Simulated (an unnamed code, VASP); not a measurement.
## Ba in VASP and in the unnamed code

```
CELL_PARAMETERS angstrom
5.02000 0.00000 0.00000
2.51000 3.54968 0.00000
0.00000 0.00000 41.29806
ATOMIC_POSITIONS crystal
Ba 0.00000 0.00000 0.25331
Ba 0.50000 0.00000 0.33444
Ba 0.00000 0.00000 0.41735
Ba 0.50000 0.00000 0.50000
Ba 0.00000 0.00000 0.58265
Ba 0.50000 0.00000 0.66556
Ba 0.00000 0.00000 0.74669
```

Alike in both runs: functional PBEsol; k mesh 12 × 12 × 1; no spin polarisation.

The unnamed code relaxed the structure, and its values are those at the end. VASP's run is a single point on that final structure, the one shown.

|  | VASP | unnamed code |
| --- | --- | --- |
| version | VASP 6.6.1 | unnamed code |
| potentials or method | VASP PAW PBE potentials, release 64 (Ba_sv) | plane-wave PAW, scalar-relativistic |
| plane-wave cutoff (eV) | 400 | 420 |
| occupations | methfessel-paxton of order 1, width 0.1 eV | cold, width 0.1 eV |
| valence electrons in the cell | 70 | 70 |

|  | VASP | unnamed code | unnamed code less VASP |
| --- | --- | --- | --- |
| rms of the force components (eV/Å) | 0.004 | 0.002 | -0.0017 |

VASP's potentials were made for PBE, not for PBEsol, and the unnamed code warns of the same on its side.

Spin-orbit coupling is off throughout.

Cost of the runs:

|  | VASP | unnamed code |
| --- | --- | --- |
| wall time | not given | 166 s |
| run on | 1 core | 4 threads |
| processor | AMD EPYC 9R45 (Zen 5) | Arm Neoverse V1 |
| launch command | `mpirun -np 1 vasp_std > vasp.out` | `dft run input.yaml --threads 4 --pin off --max-ram 10240MiB --backend cpu --events-out ev --progress --plain --runs-dir out` |

Each run was timed once on a shared host, so it is rough. The unnamed code's time covers its whole relaxation, of 5 steps. The unnamed code was a development build. These times show the scale of the cost.
